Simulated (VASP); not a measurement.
Wanted: the native input for a VASP 6.6.1 run.

```yaml
Task: single point
Functional: PBE
Potentials_or_basis: VASP PAW PBE potentials, release 64 (Al)
Cutoff: 400 eV
k_mesh: 15 × 15 × 1
Occupations: methfessel-paxton, width 0.1 eV
Spin: no spin polarisation
Dipole_correction: yes
Further_INCAR_settings: ALGO = Normal; EDIFF = 1e-06; NBANDS = 14; NELMDL = -8
```

The structure of Al lies in POSCAR:

```
Al
1.0
    2.9361876875      0.0000000000      0.0000000000
   -1.4680938438      2.5428131277      0.0000000000
    0.0000000000      0.0000000000     28.5689838006
Al
4
Direct
    0.6666666667      0.3333333333      0.5474231281
    0.3333333333      0.6666666667      0.6269269454
    0.0000000000      1.0000000000      0.7054518363
    0.6666666667      0.3333333333      0.7849111706
```

These files were run (other wordings do the same):

INCAR

```
PREC = Accurate
ENCUT = 400
EDIFF = 1E-6
ISMEAR = 1
SIGMA = 0.1
LREAL = F
LASPH = T
NELM = 120
ALGO = Normal
ISIF = 2
LWAVE = F
LCHARG = T
LDIPOL = T
IDIPOL = 3
DIPOL = 0.5 0.5 0.666
GGA = PE
LELF = T
LVHAR = T
LVACPOTAV = T
NBANDS = 14
GGA_COMPAT = F
NELMDL = -8
```

KPOINTS

```
Automatic mesh
0
Gamma
  15 15 1
```

Potentials or basis: VASP PAW PBE potentials, release 64 (Al).

Run with:

```bash
$ cat potpaw_PBE.64/Al/POTCAR > POTCAR
$ mpirun -np 1 vasp_std > vasp.out
```

It gave:

```
Largest force          : 0.006 eV/Å
Band gap on the k mesh : zero (bands 6 and 7 overlap by 1.91 eV)
```

Wall time 92 s on 1 thread of Intel Xeon 8481C, on a shared host, peak memory 0.27 GiB.
